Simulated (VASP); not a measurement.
# SiPtPb3 (P1) in VASP: single point with PBE

Aim: the single point of SiPtPb3 with PBE.

Everything below comes from runs of VASP 6.6.1. Logs are shortened: lines on timing, memory, paths and dates and some standing lists are left out, and cuts for length are marked.

### 1 The cell of the first run

The typed cell holds 5 atoms: a = 5.643 Å, b = 5.190 Å, c = 5.137 Å, α = 99.86°, β = 82.79°, γ = 97.69°.

### 2 Single point, PBE

The input, INCAR:

```
PREC = Accurate
ENCUT = 500
EDIFF = 1E-6
ISMEAR = 0
SIGMA = 0.1
LREAL = False
LASPH = True
NELM = 120
ALGO = Normal
ISIF = 2
LWAVE = False
LCHARG = False
GGA = PE
NBANDS = 36
GGA_COMPAT = False
```

The input, KPOINTS:

```
Automatic mesh
0
Gamma
  4 4 4
```

The input, POSCAR:

```
SiPtPb3
1.0
    5.6225443252     -0.3514935916      0.3184434523
   -0.3497965925      5.1600851457     -0.4309630188
    0.3309357028     -0.4353776766      5.1082248716
Si Pt Pb
1 1 3
Direct
    0.0894913028      0.8768360319      0.0815365203
    0.4986081428      0.5061343939      0.4830574091
    0.9848815017      0.4108632220      0.3433411477
    0.3235844129      1.0126976524      0.5939401500
    0.6034346398      0.6934686996      0.9981247729
```

Potentials or basis: VASP PAW PBE potentials, release 64 (Si, Pt, Pb_d).

Command:

```sh
$ cat potpaw_PBE.64/Si/POTCAR potpaw_PBE.64/Pt/POTCAR potpaw_PBE.64/Pb_d/POTCAR > POTCAR
$ mpirun -np 1 vasp_std > vasp.out
```

OUTCAR:

```text
PREC = Accurate
   ENCUT = 500
   EDIFF = 1E-6
   ISMEAR = 0
   LREAL = False
   LASPH = True
   NELM = 120
   ISIF = 2
   GGA = PE

 ion  position               nearest neighbor table
   1  0.089  0.877  0.082-   4 2.84   5 2.84   3 2.92   3 2.97   4 3.03   5 3.13
   2  0.499  0.506  0.483-   4 2.75   5 2.77   5 2.79   3 2.83   4 2.87   3 3.03
   3  0.985  0.411  0.343-   2 2.83   1 2.92   1 2.97   2 3.03   4 3.49   5 3.55   4 3.57   5 3.93
                             5 3.93
   4  0.324  0.013  0.594-   2 2.75   1 2.84   2 2.87   1 3.03   3 3.49   5 3.50   5 3.52   3 3.57
                             5 4.01
   5  0.603  0.693  0.998-   2 2.77   2 2.79   1 2.84   1 3.13   4 3.50   4 3.52   3 3.55   3 3.93
                             3 3.93   4 4.01

  LATTYP: Found a triclinic cell.
 ALAT       =     5.1898521646
 B/A-ratio  =     1.2810206258
 C/A-ratio  =     1.0872204693
 COS(alpha) =     0.0073922626
 COS(beta)  =     0.1337845360
 COS(gamma) =     0.6483577533

  Lattice vectors:

 A1 = (   0.3497965925,  -5.1600851457,   0.4309630188)
 A2 = (   0.0188608897,  -4.7247074691,  -4.6772618528)
 A3 = (   5.6225443252,  -0.3514935916,   0.3184434523)

Analysis of symmetry for initial positions (statically):
=====================================================================
 Subroutine PRICEL returns:
 Original cell was already a primitive cell.

 Routine SETGRP: Setting up the symmetry group for a
 triclinic supercell.

 Subroutine GETGRP returns: Found  1 space group operations
 (whereof  1 operations were pure point group operations)
 out of a pool of  2 trial point group operations.

The static configuration has the point symmetry C_1 .

Analysis of symmetry for dynamics (positions and initial velocities):
=====================================================================
 Subroutine PRICEL returns:
 Original cell was already a primitive cell.

 Routine SETGRP: Setting up the symmetry group for a
 triclinic supercell.

 Subroutine GETGRP returns: Found  1 space group operations
 (whereof  1 operations were pure point group operations)
 out of a pool of  2 trial point group operations.

The dynamic configuration has the point symmetry C_1 .

 Subroutine INISYM returns: Found  1 space group operations
 (whereof  1 operations are pure point group operations),
 and found     1 'primitive' translations

----------------------------------------------------------------------------------------

                                     Primitive cell

  volume of cell :     146.0757

[... 93 lines left out ...]
   NELM   =    120;   NELMIN=  2; NELMDL= -5     # of ELM steps
   EDIFF  = 0.1E-05   stopping-criterion for ELM
   LREAL  =      F    real-space projection
   EDIFFG = 0.1E-04   stopping-criterion for IOM
   NSW    =      0    number of steps for IOM
   IBRION =     -1    ionic relax: 0-MD 1-quasi-New 2-CG
   NFREE  =      0    steps in history (QN), initial steepest desc. (CG)
   ISIF   =      2    stress and relaxation
   ISYM   =      2    0-nonsym 1-usesym 2-fastsym
   POTIM  = 0.5000    time-step for ionic-motion
   TEBEG  =    0.0;   TEEND  =   0.0 temperature during run
   PSTRESS=    0.0 pullay stress
   NELECT =      56.0000    total number of electrons
   NUPDOWN=      -1.0000    fix difference up-down
   EMIN   =  10.00;   EMAX   =-10.00  energy-range for DOS
   EFERMI =   0.00;   METHOD = LEGACY
   ISMEAR =     0;   SIGMA  =   0.10  broadening in eV -4-tet -1-fermi 0-gaus
   EFERMI_NEDOS =   21; number of points for ismear=-14 and -15
   IALGO  =     38    algorithm
   IMIX   =      4    mixing-type and parameters
     AMIX     =   0.40;   BMIX     =  1.00
     AMIX_MAG =   1.60;   BMIX_MAG =  1.00
  volume/ion in A,a.u.               =      29.22       197.15
  Fermi-wavevector in a.u.,A,eV,Ry     =   1.189264  2.247382 19.243372  1.414348
  Thomas-Fermi vector in A             =   2.325375
   LORBIT       =      0    0 simple, 1 ext, 2 COOP (PROOUT), +10 PAW based schemes
   GGA     = PE    functional components
   LHFCALC =     F    Hartree Fock is set to
   AEXX    =    0.0000 exact exchange contribution
   IVDW    =     0    specifies the selected vdW correction
   LEPSILON=     F    determine dielectric tensor
   LRPA    =     F    only Hartree local field effects (RPA)
 non-spin polarized calculation
 Gauss-broadening in eV      SIGMA  =   0.10
  energy-cutoff  :      500.00
  volume of cell :      146.08
 maximum number of plane-waves:      3728
 NGX is ok and might be reduce to    42

 number of electron      56.0000002 magnetization

 Free energy of the ion-electron system (eV)
  ---------------------------------------------------
  ext. energy  EPLUGINS =         0.00000000
  ---------------------------------------------------
  free energy    TOTEN  =       -21.08188016 eV

  energy without entropy =      -21.07264959  energy(sigma->0) =      -21.07726487

 E-fermi :   5.7157     XC(G=0):  -9.6013

 val. band max:        5.6443328903   @ k =   0.2500   0.0000   0.2500
 cond. band min:       5.7248758763   @ k =   0.0000   0.0000   0.5000
 fundamental gap:      0.0805429860
 Fermi energy:         5.7157285725

 k-point     1 :       0.0000    0.0000    0.0000
  band No.  band energies     occupation
      1     -11.1860      2.00000
      2     -11.1256      2.00000
      3     -11.1023      2.00000
      4     -11.0812      2.00000
      5     -11.0601      2.00000
      6     -11.0536      2.00000
[... 925 lines left out ...]
     35      10.8534      0.00000
     36      11.3329      0.00000

 [... further k-points ...]
[... 5 lines left out ...]
  --------------------------------------------------------------------------------------
  -------------------------------------------------------------------------------------
  Total       -0.0216261     -0.0032022     -0.0328358     -0.0077471     -0.0383811      0.0267473
  in kB       -0.2371979     -0.0351216     -0.3601474     -0.0849712     -0.4209690      0.2933679
  external PRESSURE =      -0.2108223 kB  Pullay stress =       0.0000000 kB

 VOLUME and BASIS-vectors are now :
 -----------------------------------------------------------------------------
  energy-cutoff  :      500.00
  volume of cell :      146.08
      direct lattice vectors                 reciprocal lattice vectors
     5.622544325 -0.351493592  0.318443452     0.179162138  0.011255931 -0.010647645
    -0.349796593  5.160085146 -0.430963019     0.011342506  0.195897242  0.015961640
     0.330935703 -0.435377677  5.108224872    -0.010211925  0.015825476  0.197773116

 POSITION                                       TOTAL-FORCE (eV/Angst)
 -----------------------------------------------------------------------------------
      0.22344      4.45759      0.06712         0.000398      0.002301     -0.000931
      2.78626      2.22613      2.40822        -0.000507     -0.002607      0.002867
      5.50745      1.62443      1.89043        -0.003289     -0.003968      0.000639
      2.01148     -0.30681      3.13155        -0.003581     -0.000218      0.000559
      3.48058      2.93169      4.99195         0.006979      0.004492     -0.003134
 -----------------------------------------------------------------------------------
    total drift:                                0.000393      0.000152      0.000418

  FREE ENERGIE OF THE ION-ELECTRON SYSTEM (eV)
  ---------------------------------------------------
  free  energy   TOTEN  =       -21.0818801552 eV

  energy  without entropy=      -21.0726495902  energy(sigma->0) =      -21.07726487
```

OSZICAR:

```text
N       E                     dE             d eps       ncg     rms          rms(c)
DAV:   1     0.608249846619E+03    0.60825E+03   -0.25800E+04  2592   0.167E+03
DAV:   2     0.422029079735E+02   -0.56605E+03   -0.55106E+03  2632   0.450E+02
DAV:   3    -0.188188247316E+02   -0.61022E+02   -0.59374E+02  3144   0.180E+02
DAV:   4    -0.213924528535E+02   -0.25736E+01   -0.25596E+01  3140   0.397E+01
DAV:   5    -0.214960795198E+02   -0.10363E+00   -0.10361E+00  3404   0.766E+00    0.521E+00
DAV:   6    -0.211631400158E+02    0.33294E+00   -0.97472E-01  3516   0.595E+00    0.276E+00
DAV:   7    -0.211004284228E+02    0.62712E-01   -0.29870E-01  3268   0.355E+00    0.159E+00
DAV:   8    -0.210810955378E+02    0.19333E-01   -0.81291E-02  3072   0.183E+00    0.445E-01
DAV:   9    -0.210814770957E+02   -0.38156E-03   -0.84398E-03  3140   0.702E-01    0.195E-01
DAV:  10    -0.210818569435E+02   -0.37985E-03   -0.21453E-03  3232   0.330E-01    0.632E-02
DAV:  11    -0.210818380092E+02    0.18934E-04   -0.31508E-04  3132   0.126E-01    0.308E-02
DAV:  12    -0.210818773622E+02   -0.39353E-04   -0.77210E-05  3104   0.443E-02    0.685E-03
DAV:  13    -0.210818788470E+02   -0.14848E-05   -0.49107E-06  2940   0.233E-02    0.447E-03
DAV:  14    -0.210818801157E+02   -0.12687E-05   -0.27221E-06  2296   0.888E-03    0.143E-03
DAV:  15    -0.210818801552E+02   -0.39449E-07   -0.28572E-07  1640   0.508E-03
   1 F= -.21081880E+02 E0= -.21077265E+02  d E =-.923057E-02
```

stdout:

```text
POSCAR found type information on POSCAR SiPtPb
 POSCAR found :  3 types and       5 ions
 scaLAPACK will be used
 LDA part: xc-table for (Slater+PW92), standard interpolation
 POSCAR, INCAR and KPOINTS ok, starting setup
 FFT: planning ... GRIDC
 FFT: planning ... GRID_SOFT
 FFT: planning ... GRID
 WAVECAR not read
 entering main loop
```

It took 1.7 min on 1 thread of Intel Xeon 6975P-C (Granite Rapids), shared host; peak memory 0.33 GiB.

Results:

| Quantity | Value |
| --- | --- |
| Free energy | -21.0819 eV |
| Pressure | 0.0 GPa |
| Largest force | 0.009 eV/Å |
| Band gap on the k mesh | zero (bands 28 and 29 overlap by 0.73 eV) |

Forces on the atoms (eV/Å):
```
Si   0.000  0.002 -0.001
Pt  -0.001 -0.003  0.003
Pb  -0.003 -0.004  0.001
Pb  -0.004  0.000  0.001
Pb   0.007  0.004 -0.003
```

Caveat: spin-orbit coupling is left out, which moves the levels of the heavy elements.

The gap in the log of VASP goes by the Fermi energy; the results here count the filled bands.